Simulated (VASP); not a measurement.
# Sn2O (Pn-3m) in VASP: further runs, part 2 of 2

VASP 6.6.1. Earlier steps stand in the parts before.

**4. Relaxation of cell and atoms, PBE**

File INCAR:

```
SYSTEM = Sn2O
PREC     = Accurate       ! precision mode
ENCUT    = 600            ! plane-wave cutoff, eV
EDIFF    = 1E-7           ! SCF threshold, eV
ISMEAR   = -1             ! smearing method
SIGMA    = 0.15           ! smearing width, eV
LREAL    = .False.        ! projectors in reciprocal space
LASPH    = .True.         ! aspherical terms in the spheres
NELM     = 60             ! most SCF steps
ALGO     = Normal         ! electronic algorithm
ISIF     = 3              ! what is computed and relaxed
LWAVE    = .False.        ! write WAVECAR
LCHARG   = .False.        ! write CHGCAR
GGA      = PE             ! functional
IBRION   = 2              ! ionic algorithm
NSW      = 80             ! ionic steps
EDIFFG   = -0.001         ! ionic threshold
```

File KPOINTS:

```
regular mesh
0
Gamma
  8 8 8
  0 0 0
```

File POSCAR:

```
Sn2O
1.0
    5.2038908514      0.0000000000      0.0000000000
    0.0000000000      5.2038908514      0.0000000000
    0.0000000000      0.0000000000      5.2038908514
Sn O
4 2
Direct
    0.2500000000      0.2500000000      0.2500000000
    0.7500000000      0.7500000000      0.2500000000
    0.2500000000      0.7500000000      0.7500000000
    0.7500000000      0.2500000000      0.7500000000
    0.0000000000      0.0000000000      0.0000000000
    0.5000000000      0.5000000000      0.5000000000
```

Potentials or basis: VASP PAW PBE potentials, release 64 (Sn_d, O).

Command:

```sh
$ cat potpaw_PBE.64/Sn_d/POTCAR potpaw_PBE.64/O/POTCAR > POTCAR
$ mpirun -np 1 vasp_std > vasp.out
```

OUTCAR:

```text
SYSTEM = Sn2O
   PREC = Accurate
   ENCUT = 600
   EDIFF = 1E-7
   ISMEAR = -1
   LREAL = .False.
   LASPH = .True.
   NELM = 60
   ISIF = 3
   GGA = PE
   IBRION = 2
   NSW = 80
   EDIFFG = -0.001

 ion  position               nearest neighbor table
   1  0.250  0.250  0.250-   5 2.25   6 2.25   4 3.68   2 3.68   3 3.68   3 3.68   4 3.68   2 3.68
                             3 3.68   3 3.68   2 3.68   4 3.68   4 3.68   2 3.68
   2  0.750  0.750  0.250-   5 2.25   6 2.25   4 3.68   1 3.68   3 3.68   3 3.68   4 3.68   1 3.68
                             4 3.68   4 3.68   1 3.68   3 3.68   3 3.68   1 3.68
   3  0.250  0.750  0.750-   5 2.25   6 2.25   4 3.68   1 3.68   2 3.68   1 3.68   2 3.68   1 3.68
                             4 3.68   1 3.68   2 3.68   4 3.68   2 3.68   4 3.68
   4  0.750  0.250  0.750-   5 2.25   6 2.25   3 3.68   1 3.68   2 3.68   1 3.68   2 3.68   2 3.68
                             3 3.68   2 3.68   1 3.68   3 3.68   1 3.68   3 3.68
[... 281 lines left out ...]
  ext. energy  EPLUGINS =         0.00000000
  ---------------------------------------------------
  free energy    TOTEN  =       -28.18746842 eV

  energy without entropy =      -28.04199186  energy(sigma->0) =      -28.11473014

 E-fermi :   5.7374     XC(G=0):  -9.7405

 val. band max:        5.7065974436   @ k =   0.5000   0.5000   0.2500
 cond. band min:       5.7383510287   @ k =   0.3750   0.1250   0.0000
 fundamental gap:      0.0317535851
 Fermi energy:         5.7374375124

 k-point     1 :       0.0000    0.0000    0.0000
  band No.  band energies     occupation
      1     -15.7867      2.00000
      2     -15.3821      2.00000
      3     -15.3821      2.00000
      4     -15.3544      2.00000
      5     -15.3544      2.00000
      6     -15.3544      2.00000
[... 1021 lines left out ...]
     39       9.3495      0.00000
     40       9.8874      0.00000

 [... further k-points ...]
[... 5 lines left out ...]
  --------------------------------------------------------------------------------------
  -------------------------------------------------------------------------------------
  Total        0.0002208      0.0002208      0.0002208      0.0000000     -0.0000000      0.0000000
  in kB        0.0025060      0.0025060      0.0025060      0.0000000     -0.0000000      0.0000000
  external PRESSURE =       0.0025060 kB  Pullay stress =       0.0000000 kB
[... 21 lines left out ...]
  FREE ENERGIE OF THE ION-ELECTRON SYSTEM (eV)
  ---------------------------------------------------
  free  energy   TOTEN  =       -28.1874684210 eV

  energy  without entropy=      -28.0419918563  energy(sigma->0) =      -28.11473014

 reached required accuracy - stopping structural energy minimisation
```

OSZICAR:

```text
N       E                     dE             d eps       ncg     rms          rms(c)
DAV:   1     0.817053470985E+03    0.81705E+03   -0.36298E+04  2944   0.277E+03
[... 31 lines left out ...]
DAV:   2    -0.281874745475E+02    0.35234E-04   -0.11458E-04  3400   0.958E-02    0.154E-02
DAV:   3    -0.281874680817E+02    0.64658E-05   -0.17475E-05  3504   0.514E-02    0.730E-03
DAV:   4    -0.281874673383E+02    0.74342E-06   -0.62296E-06  3520   0.273E-02    0.170E-03
DAV:   5    -0.281874679708E+02   -0.63253E-06   -0.88732E-07  3504   0.769E-03    0.900E-04
DAV:   6    -0.281874682391E+02   -0.26827E-06   -0.72027E-08  1608   0.221E-03    0.340E-04
DAV:   7    -0.281874684703E+02   -0.23123E-06   -0.30484E-08  1584   0.135E-03    0.155E-04
DAV:   8    -0.281874684210E+02    0.49375E-07   -0.11861E-08  1592   0.115E-03
   3 F= -.28187468E+02 E0= -.28114730E+02  d E =-.531239E-04
```

Wall time 4.5 min (1 thread of Intel Xeon 6975P-C (Granite Rapids), shared host); peak memory 0.38 GiB.

What came out:

| Item | Value |
| --- | --- |
| Free energy | -28.1875 eV |
| Relaxed volume | 23.52 Å³/atom |
| Relaxed cell | a = 5.206 Å, b = 5.206 Å, c = 5.206 Å, α = 90.00°, β = 90.00°, γ = 90.00° |
| Space group after relaxing (to 0.05 Å) | Pn-3m (No. 224) |
| Energy gained by relaxing | 0.0 meV/atom |
| Ionic steps | 3 |
| Pressure after relaxing | 0.0 GPa |
| Band gap on the k mesh | zero (band 34 reaches 5.81 eV, above the bottom of band 35 at 4.61 eV) |

Final structure:
```xyz
6
Lattice="5.2065 0.0000 0.0000 0.0000 5.2065 0.0000 0.0000 0.0000 5.2065" Properties=species:S:1:pos:R:3 pbc="T T T"
Sn    1.3016    1.3016    1.3016
Sn    3.9049    3.9049    1.3016
Sn    1.3016    3.9049    3.9049
Sn    3.9049    1.3016    3.9049
O     0.0000    0.0000    0.0000
O     2.6032    2.6032    2.6032
```

Levels at points of the mesh, in eV from the Fermi level:
```tsv
k point	band 32	band 33	band 34	band 35	band 36	band 37
(0.00, 0.00, 0.00)	-0.30	-0.30	-0.30	2.04	2.04	2.04
(0.50, 0.00, 0.00)	-0.90	-0.81	-0.81	1.31	1.31	1.72
(0.50, 0.50, 0.00)	-1.08	-0.39	-0.39	1.73	1.73	1.74
(0.50, 0.50, 0.50)	-1.13	-1.13	-1.13	-1.13	1.37	4.61
```

Caveat: spin-orbit coupling is left out, which moves the levels of the heavy elements.

**5. Overview**

| task | cell | cutoff (eV) | smearing | gap on the mesh (eV) | pressure (GPa) |
| --- | --- | --- | --- | --- | --- |
| single point | a = 5.204 Å, 6 atoms | 520 | gaussian 0.1 eV | none | 0.1 |
| single point | a = 5.205 Å, 6 atoms | 520 | fermi-dirac 0.15 eV | none | 0.1 |
| relaxation of cell and atoms | relaxed from a = 5.204 Å, 6 atoms | 600 | fermi-dirac 0.15 eV | none | 0.0 |

Alike in all rows: level PBE; potentials or basis VASP PAW PBE potentials, release 64 (Sn_d, O); no spin polarisation; k mesh 8 × 8 × 8.

Caveats: spin-orbit coupling is left out, which moves the levels of the heavy elements.

Absolute energies hang on the potentials; compare differences alone.
